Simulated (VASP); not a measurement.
# Cs (Pm-3m) in VASP: single point with LDA

Aim: the single point of Cs with LDA.

Program: VASP 6.6.1. These are calculated values, not measurements. Logs are shortened: lines on timing, memory, paths and dates and some standing lists are left out, and cuts for length are marked.

## Step 1: The cell of the first run

It takes space group Pm-3m (No. 221, cubic). Conventional cell: a = 4.975 Å, b = 4.975 Å, c = 4.975 Å, α = 90.00°, β = 90.00°, γ = 90.00°.

This isn't the form of Cs at room conditions, which is bcc.

## Step 2: Single point, LDA

INCAR

```
ALGO     = Fast           # electronic algorithm
EDIFF    = 1E-6           # SCF threshold, eV
ENCUT    = 520            # plane-wave cutoff, eV
ISIF     = 2              # what is computed and relaxed
ISMEAR   = 0              # smearing method
LASPH    = T              # aspherical terms in the spheres
LCHARG   = F              # write CHGCAR
LREAL    = F              # projectors in reciprocal space
LWAVE    = F              # write WAVECAR
NBANDS   = 10             # bands
NELM     = 100            # most SCF steps
PREC     = Accurate       # precision mode
SIGMA    = 0.15           # smearing width, eV
```

KPOINTS

```
k-points
0
Gamma
  12 12 12
```

POSCAR

```
Cs
1.0
   -1.6581971036      3.3163942073      3.3163942073
    3.3163942073     -1.6581971036      3.3163942073
    3.3163942073      3.3163942073     -1.6581971036
Cs
1
Direct
    0.0000000000      0.0000000000      0.0000000000
```

Potentials or basis: VASP PAW LDA potentials, release 64 (Cs_sv).

Run with:

```sh
$ cat potpaw_LDA.64/Cs_sv/POTCAR > POTCAR
$ mpirun -np 1 vasp_std > vasp.out
```

OUTCAR:

```text
EDIFF = 1E-6
   ENCUT = 520
   ISIF = 2
   ISMEAR = 0
   LASPH = T
   LREAL = F
   NELM = 100
   PREC = Accurate

 ion  position               nearest neighbor table
   1  0.000  0.000  0.000-

  LATTYP: Found a simple cubic cell.
 ALAT       =     4.9745913109

  Lattice vectors:

 A1 = (  -1.6581971036,   3.3163942073,   3.3163942073)
 A2 = (   3.3163942073,  -1.6581971036,   3.3163942073)
 A3 = (   3.3163942073,   3.3163942073,  -1.6581971036)

Analysis of symmetry for initial positions (statically):
=====================================================================
 Subroutine PRICEL returns:
 Original cell was already a primitive cell.

 Routine SETGRP: Setting up the symmetry group for a
 simple cubic supercell.

 Subroutine GETGRP returns: Found 48 space group operations
 (whereof 48 operations were pure point group operations)
 out of a pool of 48 trial point group operations.

The static configuration has the point symmetry O_h .

Analysis of symmetry for dynamics (positions and initial velocities):
=====================================================================
 Subroutine PRICEL returns:
 Original cell was already a primitive cell.

 Routine SETGRP: Setting up the symmetry group for a
 simple cubic supercell.

 Subroutine GETGRP returns: Found 48 space group operations
 (whereof 48 operations were pure point group operations)
 out of a pool of 48 trial point group operations.

The dynamic configuration has the point symmetry O_h .

 Subroutine INISYM returns: Found 48 space group operations
 (whereof 48 operations are pure point group operations),
 and found     1 'primitive' translations

----------------------------------------------------------------------------------------

                                     Primitive cell

  volume of cell :     123.1040

  direct lattice vectors                    reciprocal lattice vectors
    -1.658197104  3.316394207  3.316394207    -0.067007180  0.134014359  0.134014359
     3.316394207 -1.658197104  3.316394207     0.134014359 -0.067007180  0.134014359
     3.316394207  3.316394207 -1.658197104     0.134014359  0.134014359 -0.067007180

  length of vectors
     4.974591311  4.974591311  4.974591311     0.201021539  0.201021539  0.201021539

  position of ions in fractional coordinates (direct lattice)
     0.000000000  0.000000000  0.000000000

  ion indices of the primitive-cell ions
   primitive index   ion index
                 1           1

----------------------------------------------------------------------------------------

 KPOINTS: k-points

Automatic generation of k-mesh.
 Grid dimensions read from file:
 generate k-points for:   12   12   12

 Generating k-lattice:

  Cartesian coordinates                     Fractional coordinates (reciprocal lattice)
    -0.005583932  0.011167863  0.011167863     0.083333333 -0.000000000 -0.000000000
     0.011167863 -0.005583932  0.011167863    -0.000000000  0.083333333 -0.000000000
     0.011167863  0.011167863 -0.005583932    -0.000000000 -0.000000000  0.083333333

  Length of vectors
     0.016751795  0.016751795  0.016751795

  Shift w.r.t. Gamma in fractional coordinates (k-lattice)
     0.000000000  0.000000000  0.000000000

 Subroutine IBZKPT returns following result:
 ===========================================

 Found     84 irreducible k-points:

 Following reciprocal coordinates:
            Coordinates               Weight
  0.000000  0.000000  0.000000      1.000000
  0.083333  0.000000  0.000000      6.000000
  0.166667  0.000000  0.000000      6.000000
  0.250000 -0.000000 -0.000000      6.000000
  0.333333  0.000000  0.000000      6.000000
  0.416667 -0.000000 -0.000000      6.000000
[... 16 lines left out ...]
  0.333333  0.333333  0.000000     12.000000
  0.416667  0.333333  0.000000     24.000000
 [... further k-points ...]
   k-points           NKPTS =     84   k-points in BZ     NKDIM =     84   number of bands    NBANDS=     10
   number of dos      NEDOS =    301   number of ions     NIONS =      1
   total plane-waves  NPLWV =  64000
   dimension x,y,z NGX =    40 NGY =   40 NGZ =   40
   dimension x,y,z NGXF=    80 NGYF=   80 NGZF=   80
   ions per type =               1
   NGX,Y,Z   is equivalent  to a cutoff of  13.37, 13.37, 13.37 a.u.
   NGXF,Y,Z  is equivalent  to a cutoff of  26.74, 26.74, 26.74 a.u.
 SYSTEM =  unknown system
   PREC   = accura    normal or accurate (medium, high low for compatibility)
   ISTART =      0    job   : 0-new  1-cont  2-samecut
   ICHARG =      2    charge: 1-file 2-atom 10-const
   ISPIN  =      1    spin polarized calculation?
   LNONCOLLINEAR =      F non collinear calculations
   LSORBIT =      F    spin-orbit coupling
   LASPH  =      T    aspherical Exc in radial PAW
   ENCUT  =  520.0 eV  38.22 Ry    6.18 a.u.   9.25  9.25  9.25*2*pi/ulx,y,z
   NELM   =    100;   NELMIN=  2; NELMDL= -5     # of ELM steps
   EDIFF  = 0.1E-05   stopping-criterion for ELM
   LREAL  =      F    real-space projection
   EDIFFG = 0.1E-04   stopping-criterion for IOM
   NSW    =      0    number of steps for IOM
   IBRION =     -1    ionic relax: 0-MD 1-quasi-New 2-CG
   NFREE  =      0    steps in history (QN), initial steepest desc. (CG)
   ISIF   =      2    stress and relaxation
   ISYM   =      2    0-nonsym 1-usesym 2-fastsym
   POTIM  = 0.5000    time-step for ionic-motion
   TEBEG  =    0.0;   TEEND  =   0.0 temperature during run
   PSTRESS=    0.0 pullay stress
   NELECT =       9.0000    total number of electrons
   NUPDOWN=      -1.0000    fix difference up-down
   EMIN   =  10.00;   EMAX   =-10.00  energy-range for DOS
   EFERMI =   0.00;   METHOD = LEGACY
   ISMEAR =     0;   SIGMA  =   0.15  broadening in eV -4-tet -1-fermi 0-gaus
   EFERMI_NEDOS =   21; number of points for ismear=-14 and -15
   IALGO  =     68    algorithm
   IMIX   =      4    mixing-type and parameters
     AMIX     =   0.40;   BMIX     =  1.00
     AMIX_MAG =   1.60;   BMIX_MAG =  1.00
  volume/ion in A,a.u.               =     123.10       830.75
  Fermi-wavevector in a.u.,A,eV,Ry     =   0.684539  1.293591  6.375605  0.468594
  Thomas-Fermi vector in A             =   1.764221
   LORBIT       =      0    0 simple, 1 ext, 2 COOP (PROOUT), +10 PAW based schemes
   GGA     = CA    functional components
   LHFCALC =     F    Hartree Fock is set to
   AEXX    =    0.0000 exact exchange contribution
   IVDW    =     0    specifies the selected vdW correction
   LEPSILON=     F    determine dielectric tensor
   LRPA    =     F    only Hartree local field effects (RPA)
 non-spin polarized calculation
 RMM-DIIS sequential band-by-band and
 Gauss-broadening in eV      SIGMA  =   0.15
  energy-cutoff  :      520.00
  volume of cell :      123.10
 maximum number of plane-waves:      3362
 NGX is ok and might be reduce to    40

 number of electron       8.9999999 magnetization

 Free energy of the ion-electron system (eV)
  ---------------------------------------------------
  ext. energy  EPLUGINS =         0.00000000
  ---------------------------------------------------
  free energy    TOTEN  =        -0.88437350 eV

  energy without entropy =       -0.87209763  energy(sigma->0) =       -0.87823557

 E-fermi :   0.1612     XC(G=0):  -5.3499

 val. band max:        0.1491505650   @ k =   0.5000   0.1667  -0.0000
 cond. band min:       0.1921888830   @ k =   0.3333   0.2500   0.2500
 fundamental gap:      0.0430383180
 Fermi energy:         0.1612201854

 k-point     1 :       0.0000    0.0000    0.0000
  band No.  band energies     occupation
      1     -23.8357      2.00000
      2     -10.5553      2.00000
      3     -10.5553      2.00000
      4     -10.5553      2.00000
      5      -1.4672      2.00000
      6       1.4283      0.00000
      7       1.4283      0.00000
      8       4.3836      0.00000
      9       4.3837      0.00000
     10       4.3847      0.00000

 k-point     2 :       0.0833    0.0000    0.0000
  band No.  band energies     occupation
      1     -23.8352      2.00000
      2     -10.5679      2.00000
      3     -10.5543      2.00000
      4     -10.5543      2.00000
      5      -1.4094      2.00000
      6       1.4506      0.00000
      7       1.4514      0.00000
      8       4.1558      0.00000
      9       4.1560      0.00000
     10       4.3951      0.00000

 k-point     3 :       0.1667    0.0000    0.0000
  band No.  band energies     occupation
      1     -23.8338      2.00000
      2     -10.6018      2.00000
      3     -10.5514      2.00000
      4     -10.5514      2.00000
      5      -1.2424      2.00000
      6       1.4855      0.00000
      7       1.5141      0.00000
      8       3.7826      0.00000
      9       3.7827      0.00000
     10       4.4192      0.00000

 k-point     4 :       0.2500   -0.0000   -0.0000
  band No.  band energies     occupation
      1     -23.8320      2.00000
      2     -10.6472      2.00000
      3     -10.5475      2.00000
      4     -10.5475      2.00000
      5      -0.9833      2.00000
      6       1.4302      0.00000
      7       1.6079      0.00000
      8       3.4458      0.00000
      9       3.4458      0.00000
     10       4.2091      0.00000

 k-point     5 :       0.3333    0.0000    0.0000
  band No.  band energies     occupation
      1     -23.8302      2.00000
      2     -10.6918      2.00000
      3     -10.5435      2.00000
      4     -10.5435      2.00000
      5      -0.6580      2.00000
      6       1.2043      0.00000
      7       1.7120      0.00000
      8       3.1887      0.00000
      9       3.1887      0.00000
     10       4.3581      0.00000

 k-point     6 :       0.4167   -0.0000   -0.0000
  band No.  band energies     occupation
      1     -23.8288      2.00000
      2     -10.7239      2.00000
      3     -10.5406      2.00000
      4     -10.5406      2.00000
      5      -0.3133      1.99999
      6       0.8733      0.00000
      7       1.7964      0.00000
      8       3.0290      0.00000
      9       3.0290      0.00000
     10       4.5408      0.00000
[... 183 lines left out ...]
 k-point    21 :       0.4167    0.2500   -0.0000
  band No.  band energies     occupation
      1     -23.8252      2.00000
      2     -10.7126      2.00000
      3     -10.6288      2.00000
      4     -10.5331      2.00000
      5       0.1426      1.13899
      6       0.9199      0.00000
      7       2.0529      0.00000
      8       2.4918      0.00000
      9       3.1793      0.00000
     10       3.7636      0.00000

 k-point    22 :       0.5000    0.2500    0.0000
  band No.  band energies     occupation
      1     -23.8247      2.00000
      2     -10.7240      2.00000
      3     -10.6275      2.00000
      4     -10.5321      2.00000
      5       0.4389      0.00884
      6       0.6199      0.00002
      7       2.1272      0.00000
      8       2.4452      0.00000
      9       3.1292      0.00000
     10       3.7802      0.00000

 k-point    23 :       0.3333    0.3333    0.0000
  band No.  band energies     occupation
      1     -23.8247      2.00000
      2     -10.6775      2.00000
      3     -10.6739      2.00000
      4     -10.5321      2.00000
      5       0.0760      1.57828
      6       1.1613      0.00000
      7       2.0055      0.00000
      8       2.4643      0.00000
      9       3.3492      0.00000
     10       3.5235      0.00000

 k-point    24 :       0.4167    0.3333    0.0000
  band No.  band energies     occupation
      1     -23.8234      2.00000
      2     -10.7069      2.00000
      3     -10.6717      2.00000
      4     -10.5293      2.00000
      5       0.3682      0.05105
      6       0.9593      0.00000
      7       2.1167      0.00000
      8       2.4023      0.00000
      9       3.2629      0.00000
     10       3.5116      0.00000

 [... further k-points ...]

------------------------ aborting loop because EDIFF is reached ----------------------------------------

  FORCE on cell =-STRESS in cart. coord.  units (eV):
  Direction    XX          YY          ZZ          XY          YZ          ZX
  --------------------------------------------------------------------------------------
  -------------------------------------------------------------------------------------
  Total       -0.1755010     -0.1755010     -0.1755010     -0.0000000     -0.0000000     -0.0000000
  in kB       -2.2841150     -2.2841150     -2.2841150     -0.0000000     -0.0000000     -0.0000000
  external PRESSURE =      -2.2841150 kB  Pullay stress =       0.0000000 kB

 VOLUME and BASIS-vectors are now :
 -----------------------------------------------------------------------------
  energy-cutoff  :      520.00
  volume of cell :      123.10
      direct lattice vectors                 reciprocal lattice vectors
    -1.658197104  3.316394207  3.316394207    -0.067007180  0.134014359  0.134014359
     3.316394207 -1.658197104  3.316394207     0.134014359 -0.067007180  0.134014359
     3.316394207  3.316394207 -1.658197104     0.134014359  0.134014359 -0.067007180

 POSITION                                       TOTAL-FORCE (eV/Angst)
 -----------------------------------------------------------------------------------
      0.00000      0.00000      0.00000         0.000000      0.000000      0.000000
 -----------------------------------------------------------------------------------
    total drift:                               -0.000000     -0.000000     -0.000000

  FREE ENERGIE OF THE ION-ELECTRON SYSTEM (eV)
  ---------------------------------------------------
  free  energy   TOTEN  =        -0.8843735043 eV

  energy  without entropy=       -0.8720976301  energy(sigma->0) =       -0.87823557
```

It took 64 s on 1 thread of Intel Xeon Platinum 8259CL at 2.50GHz (Skylake/Cascade Lake), shared host; peak memory 0.25 GiB.

What came out:

```
Free energy            : -0.8844 eV
Pressure               : -0.2 GPa
Band gap on the k mesh : zero (an odd number of electrons rules out a gap without spin polarisation)
```

Caveat: spin-orbit coupling is left out, which moves the levels of the heavy elements.

The gap in the log of VASP goes by the Fermi energy; the results here count the filled bands.